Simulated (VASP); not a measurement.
# TiO (F-43m) in VASP: a series of runs

Runs on TiO. Level: PBE-based screened hybrid with 25 % exact exchange. Tasks: single point.

Program: VASP 6.6.1. These are calculated values, not measurements. Logs are shortened: lines on timing, memory, paths and dates and some standing lists are left out, and cuts for length are marked.

## (1) The cell of the first run

Symmetry: F-43m, No. 216, cubic system. Conventional cell: a = 4.939 Å, b = 4.939 Å, c = 4.939 Å, α = 90.00°, β = 90.00°, γ = 90.00°. Ti (site symmetry -43m) has 4 O at 2.14 Å within 2.8 Å. Within 2.8 Å of O (site symmetry -43m) lie 4 Ti at 2.14 Å.

## (2) Single point, PBE-based screened hybrid with 25 % exact exchange

File POSCAR:

```
TiO
1.0
    0.0000000000      2.4692916300      2.4692916300
    2.4692916300      0.0000000000      2.4692916300
    2.4692916300      2.4692916300      0.0000000000
Ti O
1 1
Direct
    0.0000000000      0.0000000000      0.0000000000
    0.2500000000      0.2500000000      0.2500000000
```

File INCAR.step1:

```
SYSTEM = TiO
PREC = Accurate
ENCUT = 520
EDIFF = 1E-5
ISMEAR = -1
SIGMA = 0.05
LREAL = .FALSE.
LASPH = .TRUE.
NELM = 60
ALGO = Normal
ISIF = 2
LWAVE = .TRUE.
GGA = PE
NBANDS = 16
```

File INCAR.step2:

```
SYSTEM = TiO
PREC = Accurate
ENCUT = 520
EDIFF = 1E-7
ISMEAR = -1
SIGMA = 0.05
LREAL = .FALSE.
LASPH = .TRUE.
NELM = 60
ALGO = Normal
ISIF = 2
LWAVE = .FALSE.
LCHARG = .TRUE.
GGA = PE
LHFCALC = .TRUE.
AEXX = 0.25
HFSCREEN = 0.3
PRECFOCK = Normal
LELF = .TRUE.
LVHAR = .TRUE.
ISTART = 1
NBANDS = 16
```

File KPOINTS:

```
Automatic mesh
0
G
  5 5 5
  0 0 0
```

Potentials or basis: VASP PAW PBE potentials, release 64 (Ti_sv, O).

The run is started by

```bash
> cat potpaw_PBE.64/Ti_sv/POTCAR potpaw_PBE.64/O/POTCAR > POTCAR
> cp INCAR.step1 INCAR
> mpirun -np 1 vasp_std > vasp.out
> cp INCAR.step2 INCAR
> mpirun -np 1 vasp_std > vasp.out
```

OUTCAR:

```text
SYSTEM = TiO
   PREC = Accurate
   ENCUT = 520
   EDIFF = 1E-7
   ISMEAR = -1
   LREAL = .FALSE.
   LASPH = .TRUE.
   NELM = 60
   ISIF = 2
   GGA = PE
   LHFCALC = .TRUE.
   AEXX = 0.25
   HFSCREEN = 0.3
   PRECFOCK = Normal
   ISTART = 1

 ion  position               nearest neighbor table
   1  0.000  0.000  0.000-   2 2.14   2 2.14   2 2.14   2 2.14
   2  0.250  0.250  0.250-   1 2.14   1 2.14   1 2.14   1 2.14

  LATTYP: Found a face centered cubic cell.
 ALAT       =     4.9385832600

  Lattice vectors:

 A1 = (   0.0000000000,   2.4692916300,   2.4692916300)
 A2 = (   2.4692916300,   0.0000000000,   2.4692916300)
 A3 = (   2.4692916300,   2.4692916300,   0.0000000000)

Analysis of symmetry for initial positions (statically):
=====================================================================
 Subroutine PRICEL returns:
 Original cell was already a primitive cell.

 Routine SETGRP: Setting up the symmetry group for a
 face centered cubic supercell.

 Subroutine GETGRP returns: Found 24 space group operations
 (whereof 24 operations were pure point group operations)
 out of a pool of 48 trial point group operations.

The static configuration has the point symmetry T_d .

Analysis of symmetry for dynamics (positions and initial velocities):
=====================================================================
 Subroutine PRICEL returns:
 Original cell was already a primitive cell.

 Routine SETGRP: Setting up the symmetry group for a
 face centered cubic supercell.

 Subroutine GETGRP returns: Found 24 space group operations
 (whereof 24 operations were pure point group operations)
 out of a pool of 48 trial point group operations.

The dynamic configuration has the point symmetry T_d .

 Subroutine INISYM returns: Found 24 space group operations
 (whereof 24 operations are pure point group operations),
 and found     1 'primitive' translations

----------------------------------------------------------------------------------------

                                     Primitive cell

  volume of cell :      30.1125

  direct lattice vectors                    reciprocal lattice vectors
     0.000000000  2.469291630  2.469291630    -0.202487221  0.202487221  0.202487221
     2.469291630  0.000000000  2.469291630     0.202487221 -0.202487221  0.202487221
     2.469291630  2.469291630  0.000000000     0.202487221  0.202487221 -0.202487221

  length of vectors
     3.492105713  3.492105713  3.492105713     0.350718155  0.350718155  0.350718155

  position of ions in fractional coordinates (direct lattice)
     0.000000000  0.000000000  0.000000000
     0.250000000  0.250000000  0.250000000

  ion indices of the primitive-cell ions
   primitive index   ion index
                 1           1
                 2           2

----------------------------------------------------------------------------------------

 KPOINTS: Automatic mesh

Automatic generation of k-mesh.
 Grid dimensions read from file:
 generate k-points for:    5    5    5

 Generating k-lattice:

  Cartesian coordinates                     Fractional coordinates (reciprocal lattice)
    -0.040497444  0.040497444  0.040497444     0.200000000  0.000000000  0.000000000
     0.040497444 -0.040497444  0.040497444     0.000000000  0.200000000  0.000000000
     0.040497444  0.040497444 -0.040497444     0.000000000  0.000000000  0.200000000

  Length of vectors
     0.070143631  0.070143631  0.070143631

  Shift w.r.t. Gamma in fractional coordinates (k-lattice)
     0.000000000  0.000000000  0.000000000

 Subroutine IBZKPT returns following result:
 ===========================================

 Found     10 irreducible k-points:

 Following reciprocal coordinates:
            Coordinates               Weight
  0.000000  0.000000  0.000000      1.000000
  0.200000  0.000000  0.000000      8.000000
  0.400000  0.000000  0.000000      8.000000
  0.200000  0.200000  0.000000      6.000000
  0.400000  0.200000  0.000000     24.000000
 -0.400000  0.200000  0.000000     24.000000
 -0.200000  0.200000  0.000000     12.000000
  0.400000  0.400000  0.000000      6.000000
 -0.400000  0.400000  0.000000     12.000000
 -0.400000  0.400000  0.200000     24.000000
   k-points           NKPTS =     10   k-points in BZ     NKDIM =    125   number of bands    NBANDS=     16
   number of dos      NEDOS =    301   number of ions     NIONS =      2
   total plane-waves  NPLWV =  21952
   dimension x,y,z NGX =    28 NGY =   28 NGZ =   28
   dimension x,y,z NGXF=    56 NGYF=   56 NGZF=   56
   ions per type =               1   1
   NGX,Y,Z   is equivalent  to a cutoff of  13.33, 13.33, 13.33 a.u.
   NGXF,Y,Z  is equivalent  to a cutoff of  26.66, 26.66, 26.66 a.u.
 SYSTEM =  TiO
   PREC   = accura    normal or accurate (medium, high low for compatibility)
   ISTART =      1    job   : 0-new  1-cont  2-samecut
   ICHARG =      0    charge: 1-file 2-atom 10-const
   ISPIN  =      1    spin polarized calculation?
   LNONCOLLINEAR =      F non collinear calculations
   LSORBIT =      F    spin-orbit coupling
   LASPH  =      T    aspherical Exc in radial PAW
   ENCUT  =  520.0 eV  38.22 Ry    6.18 a.u.   6.49  6.49  6.49*2*pi/ulx,y,z
   NELM   =     60;   NELMIN=  2; NELMDL=  0     # of ELM steps
   EDIFF  = 0.1E-06   stopping-criterion for ELM
   LREAL  =      F    real-space projection
   EDIFFG = 0.1E-05   stopping-criterion for IOM
   NSW    =      0    number of steps for IOM
   IBRION =     -1    ionic relax: 0-MD 1-quasi-New 2-CG
   NFREE  =      0    steps in history (QN), initial steepest desc. (CG)
   ISIF   =      2    stress and relaxation
   ISYM   =      3    0-nonsym 1-usesym 2-fastsym
   POTIM  = 0.5000    time-step for ionic-motion
   TEBEG  =    0.0;   TEEND  =   0.0 temperature during run
   PSTRESS=    0.0 pullay stress
   NELECT =      18.0000    total number of electrons
   NUPDOWN=      -1.0000    fix difference up-down
   EMIN   =  10.00;   EMAX   =-10.00  energy-range for DOS
   EFERMI =   0.00;   METHOD = LEGACY
   ISMEAR =    -1;   SIGMA  =   0.05  broadening in eV -4-tet -1-fermi 0-gaus
   EFERMI_NEDOS =   21; number of points for ismear=-14 and -15
   IALGO  =     38    algorithm
   IMIX   =      1    mixing-type and parameters
     AMIX     =   0.40;   BMIX     =  1.00
     AMIX_MAG =   1.60;   BMIX_MAG =  1.00
  volume/ion in A,a.u.               =      15.06       101.60
  Fermi-wavevector in a.u.,A,eV,Ry     =   1.379060  2.606046 25.875663  1.901808
  Thomas-Fermi vector in A             =   2.504065
   LORBIT       =      0    0 simple, 1 ext, 2 COOP (PROOUT), +10 PAW based schemes
   GGA     = PE    functional components
   LHFCALC =     T    Hartree Fock is set to
   PRECFOCK=normal    Normal, Fast or Accurate (Low or Medium for compatibility)
   ENCUT4O =  -1.0   cutoff for four orbital integrals eV
   NKREDX  =     1    reduce k-point grid by
   NKREDY  =     1    reduce k-point grid by
   NKREDZ  =     1    reduce k-point grid by
   AEXX    =    0.2500 exact exchange contribution
   HFSCREEN=    0.3000 screening length (either q_TF or 0.3 A-1)
   HFSCREENC=   0.3000 screening length for correlation (either q_TF or 0.3 A-1)
   ENCUTFOCK=  -1.0 apply spherical cutoff to Coloumb kernel
   IVDW    =     0    specifies the selected vdW correction
   LEPSILON=     F    determine dielectric tensor
   LRPA    =     F    only Hartree local field effects (RPA)
 non-spin polarized calculation
  energy-cutoff  :      520.00
  volume of cell :       30.11
 maximum number of plane-waves:       869
 NGX is ok and might be reduce to    28
  NGX = 20; NGY = 20; NGZ = 20

 number of electron      18.0000007 magnetization

 Free energy of the ion-electron system (eV)
  ---------------------------------------------------
  ext. energy  EPLUGINS =         0.00000000
  ---------------------------------------------------
  free energy    TOTEN  =       -19.74557021 eV

  energy without entropy =      -19.72431257  energy(sigma->0) =      -19.73494139

 E-fermi :   6.7498     XC(G=0):  -8.7475

 val. band max:        6.5880927754   @ k =   0.4000   0.0000   0.0000
 cond. band min:       6.7753271630   @ k =  -0.4000   0.4000   0.2000
 fundamental gap:      0.1872343877
 Fermi energy:         6.7497510853

 k-point     1 :       0.0000    0.0000    0.0000
  band No.  band energies     occupation
      1     -56.7182      2.00000
      2     -31.2453      2.00000
      3     -31.2453      2.00000
      4     -31.2453      2.00000
      5     -16.0551      2.00000
      6      -0.5338      2.00000
[... 8 lines left out ...]
     15      19.5569      0.00000
     16      19.5569      0.00000

 k-point     2 :       0.2000    0.0000    0.0000
  band No.  band energies     occupation
      1     -56.7126      2.00000
      2     -31.3058      2.00000
      3     -31.2519      2.00000
      4     -31.2519      2.00000
      5     -15.9188      2.00000
      6      -0.9543      2.00000
[... 8 lines left out ...]
     15      16.3254      0.00000
     16      19.8089      0.00000

 k-point     3 :       0.4000    0.0000    0.0000
  band No.  band energies     occupation
      1     -56.7035      2.00000
      2     -31.4017      2.00000
      3     -31.2627      2.00000
      4     -31.2627      2.00000
      5     -15.7106      2.00000
      6      -1.1906      2.00000
[... 8 lines left out ...]
     15      13.2639      0.00000
     16      19.5516      0.00000

 k-point     4 :       0.2000    0.2000    0.0000
  band No.  band energies     occupation
      1     -56.7107      2.00000
      2     -31.3077      2.00000
      3     -31.2632      2.00000
      4     -31.2632      2.00000
      5     -15.8747      2.00000
      6      -1.1031      2.00000
[... 8 lines left out ...]
     15      17.9830      0.00000
     16      18.7379      0.00000
[... 58 lines left out ...]
 k-point     8 :       0.4000    0.4000    0.0000
  band No.  band energies     occupation
      1     -56.6987      2.00000
      2     -31.4056      2.00000
      3     -31.2920      2.00000
      4     -31.2920      2.00000
      5     -15.6031      2.00000
      6      -1.4192      2.00000
[... 8 lines left out ...]
     15      16.0726      0.00000
     16      17.9920      0.00000

 k-point     9 :      -0.4000    0.4000    0.0000
  band No.  band energies     occupation
      1     -56.6968      2.00000
      2     -31.4019      2.00000
      3     -31.3220      2.00000
      4     -31.2898      2.00000
      5     -15.5640      2.00000
      6      -1.1746      2.00000
[... 8 lines left out ...]
     15      15.0104      0.00000
     16      15.8872      0.00000

 k-point    10 :      -0.4000    0.4000    0.2000
  band No.  band energies     occupation
      1     -56.6979      2.00000
      2     -31.3847      2.00000
      3     -31.3263      2.00000
      4     -31.2882      2.00000
      5     -15.5885      2.00000
      6      -0.9753      2.00000
[... 8 lines left out ...]
     15      14.9098      0.00000
     16      16.1496      0.00000

------------------------ aborting loop because EDIFF is reached ----------------------------------------

  FORCE on cell =-STRESS in cart. coord.  units (eV):
  Direction    XX          YY          ZZ          XY          YZ          ZX
  --------------------------------------------------------------------------------------
  -------------------------------------------------------------------------------------
  Total       -4.8478451     -4.8478451     -4.8478451     -0.0000000      0.0000000      0.0000000
  in kB     -257.9361217   -257.9361217   -257.9361217     -0.0000000      0.0000000      0.0000000
  external PRESSURE =    -257.9361217 kB  Pullay stress =       0.0000000 kB

 VOLUME and BASIS-vectors are now :
 -----------------------------------------------------------------------------
  energy-cutoff  :      520.00
  volume of cell :       30.11
      direct lattice vectors                 reciprocal lattice vectors
     0.000000000  2.469291630  2.469291630    -0.202487221  0.202487221  0.202487221
     2.469291630  0.000000000  2.469291630     0.202487221 -0.202487221  0.202487221
     2.469291630  2.469291630  0.000000000     0.202487221  0.202487221 -0.202487221

 POSITION                                       TOTAL-FORCE (eV/Angst)
 -----------------------------------------------------------------------------------
      0.00000      0.00000      0.00000         0.000000      0.000000      0.000000
      1.23465      1.23465      1.23465        -0.000000     -0.000000     -0.000000
 -----------------------------------------------------------------------------------
    total drift:                                0.000001     -0.000001      0.000001

  FREE ENERGIE OF THE ION-ELECTRON SYSTEM (eV)
  ---------------------------------------------------
  free  energy   TOTEN  =       -19.7455702104 eV

  energy  without entropy=      -19.7243125652  energy(sigma->0) =      -19.73494139
```

Wall time 36 min (1 thread of Intel Xeon 8259CL, shared host); peak memory 0.27 GiB.

Results:

```
Free energy            : -19.7456 eV
Pressure               : -25.8 GPa
Band gap on the k mesh : zero (bands 9 and 10 overlap by 0.04 eV)
```

Caveat: the k points lie up to 0.44 Å⁻¹ apart; the PAW data sets were made with another functional, which shifts forces and pressure a little.

## (3) Single point, PBE-based screened hybrid with 25 % exact exchange

POSCAR is that of step 2.

File INCAR.step1:

```
PREC = Accurate ; ENCUT = 520
EDIFF = 1E-5 ; ISMEAR = -1
SIGMA = 0.05 ; LREAL = F
LASPH = T ; NELM = 100
ALGO = Normal ; ISIF = 2
LWAVE = T ; LCHARG = F
GGA = PE ; NBANDS = 16
```

File INCAR.step2:

```
PREC = Accurate ; ENCUT = 520
EDIFF = 1E-6 ; ISMEAR = -1
SIGMA = 0.05 ; LREAL = F
LASPH = T ; NELM = 100
ALGO = Normal ; ISIF = 2
LWAVE = F ; LCHARG = F
GGA = PE ; LHFCALC = T
AEXX = 0.25 ; HFSCREEN = 0.4
PRECFOCK = Normal ; ISTART = 1
NBANDS = 16
```

File KPOINTS:

```
regular mesh
0
Gamma
  5 5 5
```

Potentials or basis: VASP PAW PBE potentials, release 64 (Ti_sv, O).

The run is started by

```bash
> cat potpaw_PBE.64/Ti_sv/POTCAR potpaw_PBE.64/O/POTCAR > POTCAR
> cp INCAR.step1 INCAR
> mpirun -np 1 vasp_std > vasp.out
> cp INCAR.step2 INCAR
> mpirun -np 1 vasp_std > vasp.out
```

It took 29 min on 1 thread of Intel Xeon 8259CL, shared host; peak memory 0.27 GiB.

It converged, with:

* Free energy: -19.2791 eV
* Pressure: -25.5 GPa
* Band gap on the k mesh: zero (bands 9 and 10 overlap by 0.11 eV)

Levels at points of the mesh, in eV from the Fermi level:
```
           k point  band 6  band 7  band 8  band 9  band 10  band 11  band 12  band 13
(0.00, 0.00, 0.00)   -7.10   -7.10   -7.10   -1.58     0.61     0.61     2.50     2.50
```

Caveat: the k points lie up to 0.44 Å⁻¹ apart; the PAW data sets were made with another functional, which shifts forces and pressure a little.

(Continued in part 2 of 2.)

The gap in the log of VASP goes by the Fermi energy; the results here count the filled bands.